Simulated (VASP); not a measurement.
**TiB2: single point with LDA**

TiB2:

```xyz
3
Lattice="2.9947 0.0000 0.0000 -1.4974 2.5935 0.0000 0.0000 0.0000 3.1567" Properties=species:S:1:pos:R:3 pbc="T T T"
Ti    0.0000    0.0000    0.0000
B     0.0000    1.7290    1.5784
B     1.4974    0.8645    1.5784
```

```
Program             : VASP 6.6.1
Task                : single point
Functional          : LDA
Potentials or basis : VASP PAW LDA potentials, release 64 (Ti_sv, B)
Cutoff              : 500 eV
k mesh              : 9 × 9 × 6
Occupations         : gaussian, width 0.1 eV
Spin                : no spin polarisation
```

```json
{
 "Pressure": "0.7 GPa",
 "Band gap on the k mesh": "zero (bands 9 and 10 overlap by 0.40 eV)"
}
```

Levels at points of the mesh, in eV from the Fermi level:
```csv
k point,band 7,band 8,band 9,band 10,band 11,band 12
"(0.00, 0.00, 0.00)",-2.82,-2.26,-2.21,1.95,1.95,3.86
"(0.00, 0.00, 0.50)",-0.64,-0.64,-0.32,-0.32,0.38,0.38
```

Wall time 12 s on 1 thread of Intel(R) Xeon(R) Processor (Emerald Rapids), with other jobs on the host, peak memory 0.14 GiB.
